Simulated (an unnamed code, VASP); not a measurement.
# One calculation of TaSeF, two programs

Contents of INCAR:

```
SYSTEM = TaSeF
ALGO = Normal ; EDIFF = 1E-7
ENCUT = 520 ; GGA = PE
ISIF = 2 ; ISMEAR = 0
ISPIN = 2 ; IVDW = 12
LASPH = .True. ; LCHARG = .True.
LELF = .True. ; LMAXMIX = 4
LORBIT = 11 ; LREAL = .False.
LVHAR = .True. ; LWAVE = .False.
MAGMOM = 1 0 0 ; NBANDS = 23
NELM = 150 ; PREC = Accurate
SIGMA = 0.1
```

Contents of KPOINTS:

```
k-points
0
Gamma
  6 6 6
  0 0 0
```

The input POSCAR:

```
TaSeF
1.0
    3.1773770900      0.0000000000      0.0000000000
   -1.5886885500      2.7516892800      0.0000000000
    0.0000000000      0.0000000000      3.6759826900
Ta Se F
1 1 1
Direct
    0.6666666700      0.3333333300      0.3560281700
    0.0000000000      0.0000000000      0.0000000000
    0.3333333300      0.6666666700      0.4827323500
```

Input for the unnamed code:

```yaml
crystal:
  lattice:
    - [3.17737709, 0.0, 0.0]
    - [-1.58868855, 2.75168928, 0.0]
    - [0.0, 0.0, 3.67598269]
  atoms:
    - { symbol: Ta, position: [0.66666667, 0.33333333, 0.35602817], spin: 1.0 }
    - { symbol: Se, position: [0.0, 0.0, 0.0] }
    - { symbol: F, position: [0.33333333, 0.66666667, 0.48273235] }
basis:
  ecutwfc: 420
kpoints:
  mp_grid: { grid: [6, 6, 6] }
hamiltonian:
  xc: pbe
  dispersion: d3bj
scf:
  occupations: { method: gaussian, width: 0.1 }
  lower_state_search: "off"
output:
  forces: true
  stress: true
  eigenvalues: true
  populations: true
magnetization:
  spin_polarized: true
```

Alike in both runs: task single point; functional PBE; dispersion D3(BJ); k mesh 6 × 6 × 6; occupations gaussian, width 0.1 eV; collinear spin.

|  | VASP | unnamed code |
| --- | --- | --- |
| version | VASP 6.6.1 | unnamed code |
| potentials or method | VASP PAW PBE potentials, release 64 (Ta_pv, Se, F), cutoff 520 eV | scalar-relativistic, plane waves, PAW |
| valence electrons in the cell | 24 | 36 |

The unnamed code gave:

| Item | Value |
| --- | --- |
| gap on the k mesh at the Fermi level (eV) | none |
| rms of the force components (eV/Å) | 4.296 |
| net moment per atom (μB) | 0.00 |

Which values does VASP return?

gap on the k mesh at the Fermi level (eV): none; rms of the force components (eV/Å): 4.368; net moment per atom (μB): 0.00.

Atom by atom the forces differ by 0.072 eV/Å (rms over components). A gap of «none» marks a metal or a gap that the smearing closes. VASP's potentials hold 24 valence electrons a cell and the unnamed code's 36, so a difference there can come from the potentials and not from the codes. The unnamed code's warnings: seeded moment not kept.

The k mesh is coarse, so the values compare programs but aren't converged. Spin-orbit coupling is off throughout.

Time and hardware:

|  | unnamed code | VASP |
| --- | --- | --- |
| wall time | 11 s | not given |
| run on | 1 thread | 1 core |
| processor | Arm Neoverse V1 | Intel Xeon 6975P-C (Granite Rapids) |
| launch command | `dft run input.yaml --threads 1 --pin off --max-ram 2048MiB --backend cpu --events-out ev --progress --plain --runs-dir out` | `mpirun -np 1 vasp_std > vasp.out` |

Each run was timed once on a shared host, so it is rough. A time includes anything else that the run computed. The unnamed code was a development build. These times show the scale of the cost.
